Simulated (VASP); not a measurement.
# GaAs (R3m) in VASP: relaxation of the atoms with HSE06

Aim: the relaxation of the atoms of GaAs with HSE06.

All numbers are computed with VASP 6.6.1; they aren't measurements. Logs are shortened: lines on timing, memory, paths and dates and some standing lists are left out, and cuts for length are marked.

## 1. The cell of the first run

The structure is trigonal, space group R3m (No. 160). Conventional cell: a = 3.997 Å, b = 3.997 Å, c = 9.791 Å, α = 90.00°, β = 90.00°, γ = 120.00°. Within 3.2 Å of Ga (site symmetry 3m) lie 4 As at 2.43 to 2.50 Å. As (site symmetry 3m) has 4 Ga at 2.43 to 2.50 Å within 3.2 Å.

## 2. Relaxation of the atoms, HSE06

POSCAR reads:

```
GaAs
1.0
    0.0000000000      2.8265000000      2.8265000000
    2.8265000000      0.0000000000      2.8265000000
    2.8265000000      2.8265000000      0.0000000000
Ga As
1 1
Direct
    0.0000000000      0.0000000000      0.0000000000
    0.2553069200      0.2553069200      0.2553069200
```

INCAR.step1 reads:

```
SYSTEM = GaAs
PREC     = Accurate       ! precision mode
ENCUT    = 450            ! plane-wave cutoff, eV
EDIFF    = 1E-5           ! SCF threshold, eV
ISMEAR   = 0              ! smearing method
SIGMA    = 0.01           ! smearing width, eV
LREAL    = .False.        ! projectors in reciprocal space
LASPH    = .True.         ! aspherical terms in the spheres
NELM     = 120            ! most SCF steps
ALGO     = Normal         ! electronic algorithm
LWAVE    = .True.         ! write WAVECAR
LCHARG   = .False.        ! write CHGCAR
GGA      = PE             ! functional
NBANDS   = 16             ! bands
GGA_COMPAT= .False.      
IBRION   = 2              ! ionic algorithm
EDIFFG   = -0.01          ! ionic threshold
NELMIN   = 4            
NSW      = 100            ! ionic steps
```

INCAR.step2 reads:

```
SYSTEM = GaAs
PREC     = Accurate       ! precision mode
ENCUT    = 450            ! plane-wave cutoff, eV
EDIFF    = 1E-7           ! SCF threshold, eV
ISMEAR   = 0              ! smearing method
SIGMA    = 0.01           ! smearing width, eV
LREAL    = .False.        ! projectors in reciprocal space
LASPH    = .True.         ! aspherical terms in the spheres
NELM     = 120            ! most SCF steps
ALGO     = Normal         ! electronic algorithm
ISIF     = 2              ! what is computed and relaxed
LWAVE    = .False.        ! write WAVECAR
LCHARG   = .False.        ! write CHGCAR
GGA      = PE             ! functional
LHFCALC  = .True.         ! exact exchange
HFSCREEN = 0.2079         ! screening, 1/A
PRECFOCK = Normal       
IBRION   = 2              ! ionic algorithm
NSW      = 80             ! ionic steps
EDIFFG   = -0.01          ! ionic threshold
ISTART   = 1            
GGA_COMPAT= .False.      
NELMIN   = 4
```

KPOINTS reads:

```
regular mesh
0
Gamma
  3 3 3
  0 0 0
```

Potentials or basis: VASP PAW PBE potentials, release 64 (Ga_d, As).

On the command line:

```
> cat potpaw_PBE.64/Ga_d/POTCAR potpaw_PBE.64/As/POTCAR > POTCAR
> cp INCAR.step1 INCAR
> mpirun -np 1 vasp_std > vasp.out
> cp INCAR.step2 INCAR
> mpirun -np 1 vasp_std > vasp.out
```

OUTCAR:

```text
SYSTEM = GaAs
   PREC = Accurate
   ENCUT = 450
   EDIFF = 1E-7
   ISMEAR = 0
   LREAL = .False.
   LASPH = .True.
   NELM = 120
   ISIF = 2
   GGA = PE
   LHFCALC = .True.
   HFSCREEN = 0.2079
   PRECFOCK = Normal
   IBRION = 2
   NSW = 80
   EDIFFG = -0.01
   ISTART = 1
   NELMIN = 4

 ion  position               nearest neighbor table
   1  0.000  0.000  0.000-   2 2.43   2 2.43   2 2.43   2 2.50
   2  0.255  0.255  0.255-   1 2.43   1 2.43   1 2.43   1 2.50

  LATTYP: Found a face centered cubic cell.
 ALAT       =     5.6530000000

  Lattice vectors:

 A1 = (   0.0000000000,   2.8265000000,   2.8265000000)
 A2 = (   2.8265000000,   0.0000000000,   2.8265000000)
 A3 = (   2.8265000000,   2.8265000000,   0.0000000000)

Analysis of symmetry for initial positions (statically):
=====================================================================
 Subroutine PRICEL returns:
 Original cell was already a primitive cell.

 Routine SETGRP: Setting up the symmetry group for a
 face centered cubic supercell.

 Subroutine GETGRP returns: Found  6 space group operations
 (whereof  6 operations were pure point group operations)
 out of a pool of 48 trial point group operations.

The static configuration has the point symmetry C_3v.

Analysis of symmetry for dynamics (positions and initial velocities):
=====================================================================
 Subroutine PRICEL returns:
 Original cell was already a primitive cell.

 Routine SETGRP: Setting up the symmetry group for a
 face centered cubic supercell.

 Subroutine GETGRP returns: Found  6 space group operations
 (whereof  6 operations were pure point group operations)
 out of a pool of 48 trial point group operations.

The dynamic configuration has the point symmetry C_3v.

 Subroutine INISYM returns: Found  6 space group operations
 (whereof  6 operations are pure point group operations),
 and found     1 'primitive' translations

----------------------------------------------------------------------------------------

                                     Primitive cell

  volume of cell :      45.1624

  direct lattice vectors                    reciprocal lattice vectors
     0.000000000  2.826500000  2.826500000    -0.176897223  0.176897223  0.176897223
     2.826500000  0.000000000  2.826500000     0.176897223 -0.176897223  0.176897223
     2.826500000  2.826500000  0.000000000     0.176897223  0.176897223 -0.176897223

  length of vectors
     3.997274634  3.997274634  3.997274634     0.306394977  0.306394977  0.306394977

  position of ions in fractional coordinates (direct lattice)
     0.000000000  0.000000000  0.000000000
     0.255306920  0.255306920  0.255306920

  ion indices of the primitive-cell ions
   primitive index   ion index
                 1           1
                 2           2

----------------------------------------------------------------------------------------

 KPOINTS: regular mesh

Automatic generation of k-mesh.
 Grid dimensions read from file:
 generate k-points for:    3    3    3

 Generating k-lattice:

  Cartesian coordinates                     Fractional coordinates (reciprocal lattice)
    -0.058965741  0.058965741  0.058965741     0.333333333  0.000000000  0.000000000
     0.058965741 -0.058965741  0.058965741     0.000000000  0.333333333  0.000000000
     0.058965741  0.058965741 -0.058965741     0.000000000  0.000000000  0.333333333

  Length of vectors
     0.102131659  0.102131659  0.102131659

  Shift w.r.t. Gamma in fractional coordinates (k-lattice)
     0.000000000  0.000000000  0.000000000

 Subroutine IBZKPT returns following result:
 ===========================================

 Found      6 irreducible k-points:

 Following reciprocal coordinates:
            Coordinates               Weight
  0.000000  0.000000  0.000000      1.000000
  0.333333  0.000000  0.000000      6.000000
  0.333333  0.333333  0.333333      2.000000
  0.333333  0.333333  0.000000      6.000000
 -0.333333  0.333333  0.000000      6.000000
  0.333333  0.333333 -0.333333      6.000000
   k-points           NKPTS =      6   k-points in BZ     NKDIM =     27   number of bands    NBANDS=     13
   number of dos      NEDOS =    301   number of ions     NIONS =      2
   total plane-waves  NPLWV =  21952
   dimension x,y,z NGX =    28 NGY =   28 NGZ =   28
   dimension x,y,z NGXF=    56 NGYF=   56 NGZF=   56
   ions per type =               1   1
   NGX,Y,Z   is equivalent  to a cutoff of  11.65, 11.65, 11.65 a.u.
   NGXF,Y,Z  is equivalent  to a cutoff of  23.29, 23.29, 23.29 a.u.
 SYSTEM =  GaAs
   PREC   = accura    normal or accurate (medium, high low for compatibility)
   ISTART =      1    job   : 0-new  1-cont  2-samecut
   ICHARG =      0    charge: 1-file 2-atom 10-const
   ISPIN  =      1    spin polarized calculation?
   LNONCOLLINEAR =      F non collinear calculations
   LSORBIT =      F    spin-orbit coupling
   LASPH  =      T    aspherical Exc in radial PAW
   ENCUT  =  450.0 eV  33.07 Ry    5.75 a.u.   6.91  6.91  6.91*2*pi/ulx,y,z
   NELM   =    120;   NELMIN=  4; NELMDL=  0     # of ELM steps
   EDIFF  = 0.1E-06   stopping-criterion for ELM
   LREAL  =      F    real-space projection
   EDIFFG = -.1E-01   stopping-criterion for IOM
   NSW    =     80    number of steps for IOM
   IBRION =      2    ionic relax: 0-MD 1-quasi-New 2-CG
   NFREE  =      1    steps in history (QN), initial steepest desc. (CG)
   ISIF   =      2    stress and relaxation
   ISYM   =      3    0-nonsym 1-usesym 2-fastsym
   POTIM  = 0.5000    time-step for ionic-motion
   TEBEG  =    0.0;   TEEND  =   0.0 temperature during run
   PSTRESS=    0.0 pullay stress
   NELECT =      18.0000    total number of electrons
   NUPDOWN=      -1.0000    fix difference up-down
   EMIN   =  10.00;   EMAX   =-10.00  energy-range for DOS
   EFERMI =   0.00;   METHOD = LEGACY
   ISMEAR =     0;   SIGMA  =   0.01  broadening in eV -4-tet -1-fermi 0-gaus
   EFERMI_NEDOS =   21; number of points for ismear=-14 and -15
   IALGO  =     38    algorithm
   IMIX   =      1    mixing-type and parameters
     AMIX     =   0.40;   BMIX     =  1.00
     AMIX_MAG =   1.60;   BMIX_MAG =  1.00
  volume/ion in A,a.u.               =      22.58       152.39
  Fermi-wavevector in a.u.,A,eV,Ry     =   1.204777  2.276698 19.748689  1.451488
  Thomas-Fermi vector in A             =   2.340492
   LORBIT       =      0    0 simple, 1 ext, 2 COOP (PROOUT), +10 PAW based schemes
   GGA     = PE    functional components
   LHFCALC =     T    Hartree Fock is set to
   PRECFOCK=normal    Normal, Fast or Accurate (Low or Medium for compatibility)
   ENCUT4O =  -1.0   cutoff for four orbital integrals eV
   NKREDX  =     1    reduce k-point grid by
   NKREDY  =     1    reduce k-point grid by
   NKREDZ  =     1    reduce k-point grid by
   AEXX    =    0.2500 exact exchange contribution
   HFSCREEN=    0.2079 screening length (either q_TF or 0.3 A-1)
   HFSCREENC=   0.2079 screening length for correlation (either q_TF or 0.3 A-1)
   ENCUTFOCK=  -1.0 apply spherical cutoff to Coloumb kernel
   IVDW    =     0    specifies the selected vdW correction
   LEPSILON=     F    determine dielectric tensor
   LRPA    =     F    only Hartree local field effects (RPA)
 conjugate gradient relaxation of ions
 non-spin polarized calculation
 Gauss-broadening in eV      SIGMA  =   0.01
  energy-cutoff  :      450.00
  volume of cell :       45.16
 maximum number of plane-waves:      1002
  NGX = 24; NGY = 24; NGZ = 24

--------------------------------------- Ionic step        1  -------------------------------------------

 number of electron      17.9999986 magnetization

 Free energy of the ion-electron system (eV)
  ---------------------------------------------------
  ext. energy  EPLUGINS =         0.00000000
  ---------------------------------------------------
  free energy    TOTEN  =        -9.32812881 eV

  energy without entropy =       -9.32812881  energy(sigma->0) =       -9.32812881

------------------------ aborting loop because EDIFF is reached ----------------------------------------

  FORCE on cell =-STRESS in cart. coord.  units (eV):
  Direction    XX          YY          ZZ          XY          YZ          ZX
  --------------------------------------------------------------------------------------
  -------------------------------------------------------------------------------------
  Total        0.6211110      0.6211110      0.6211110     -0.1899232     -0.1899232     -0.1899232
  in kB       22.0344822     22.0344822     22.0344822     -6.7376996     -6.7376996     -6.7376996
  external PRESSURE =      22.0344822 kB  Pullay stress =       0.0000000 kB

 VOLUME and BASIS-vectors are now :
 -----------------------------------------------------------------------------
  energy-cutoff  :      450.00
  volume of cell :       45.16
      direct lattice vectors                 reciprocal lattice vectors
     0.000000000  2.826500000  2.826500000    -0.176897223  0.176897223  0.176897223
     2.826500000  0.000000000  2.826500000     0.176897223 -0.176897223  0.176897223
     2.826500000  2.826500000  0.000000000     0.176897223  0.176897223 -0.176897223
[... 37 lines left out ...]
 POSITION                                       TOTAL-FORCE (eV/Angst)
 -----------------------------------------------------------------------------------
      0.01349      0.01349      0.01349         0.030804      0.030804      0.030804
      1.42976      1.42976      1.42976        -0.030804     -0.030804     -0.030804
 -----------------------------------------------------------------------------------
    total drift:                               -0.000718     -0.000661     -0.000466

  FREE ENERGIE OF THE ION-ELECTRON SYSTEM (eV)
  ---------------------------------------------------
  free  energy   TOTEN  =        -9.3409790396 eV

  energy  without entropy=       -9.3409790396  energy(sigma->0) =       -9.34097904

--------------------------------------- Ionic step        3  -------------------------------------------

 number of electron      17.9999996 magnetization

 Free energy of the ion-electron system (eV)
  ---------------------------------------------------
  ext. energy  EPLUGINS =         0.00000000
  ---------------------------------------------------
  free energy    TOTEN  =        -9.34111919 eV

  energy without entropy =       -9.34111919  energy(sigma->0) =       -9.34111919

 E-fermi :   3.6176     XC(G=0):  -7.9111

 val. band max:        3.5445187767   @ k =   0.0000   0.0000   0.0000
 cond. band min:       5.1138420071   @ k =   0.0000   0.0000   0.0000
 fundamental gap:      1.5693232304
 Fermi energy:         3.6176381757

 k-point     1 :       0.0000    0.0000    0.0000
  band No.  band energies     occupation
      1     -13.8700      2.00000
      2     -13.8698      2.00000
      3     -13.8698      2.00000
      4     -13.7891      2.00000
      5     -13.7891      2.00000
      6     -10.3369      2.00000
      7       3.5443      2.00000
      8       3.5445      2.00000
      9       3.5445      2.00000
     10       5.1138      0.00000
     11       8.1105      0.00000
     12       8.1105      0.00000
     13       8.1107      0.00000

 k-point     2 :       0.3333    0.0000    0.0000
  band No.  band energies     occupation
      1     -13.9079      2.00000
      2     -13.8554      2.00000
      3     -13.8553      2.00000
      4     -13.7881      2.00000
      5     -13.7880      2.00000
      6      -9.0913      2.00000
      7      -2.1876      2.00000
      8       2.5569      2.00000
      9       2.5571      2.00000
     10       5.6503      0.00000
     11       9.1134      0.00000
[... 86 lines left out ...]
 POSITION                                       TOTAL-FORCE (eV/Angst)
 -----------------------------------------------------------------------------------
      0.01501      0.01501      0.01501        -0.000129     -0.000129     -0.000129
      1.42824      1.42824      1.42824         0.000129      0.000129      0.000129
 -----------------------------------------------------------------------------------
    total drift:                               -0.000365     -0.000314     -0.000341

  FREE ENERGIE OF THE ION-ELECTRON SYSTEM (eV)
  ---------------------------------------------------
  free  energy   TOTEN  =        -9.3411191882 eV

  energy  without entropy=       -9.3411191882  energy(sigma->0) =       -9.34111919

 reached required accuracy - stopping structural energy minimisation
```

It took 5.5 min on 1 thread of Intel Xeon (Emerald Rapids), shared host; peak memory 0.28 GiB.

What came out:

```yaml
Free_energy: -9.3411 eV
Energy_gained_by_relaxing: 6.5 meV/atom
Ionic_steps: 3
Pressure_after_relaxing: 2.1 GPa
Band_gap_on_the_k_mesh: 1.57 eV
```

Step by step:
```csv
step,energy change (eV),largest force (eV/Å),pressure (GPa)
1,0.0000,0.4843,2.20
2,-0.0129,0.0534,2.11
3,-0.0130,0.0002,2.11
```

Final structure:
```
Ga As
1.0
     0.00000    2.82650    2.82650
     2.82650    0.00000    2.82650
     2.82650    2.82650    0.00000
Ga As
1 1
Direct
  0.00266 0.00266 0.00266
  0.25265 0.25265 0.25265
```

Caveat: the k points lie up to 0.64 Å⁻¹ apart; the PAW data sets were made with another functional, which shifts forces and pressure a little.
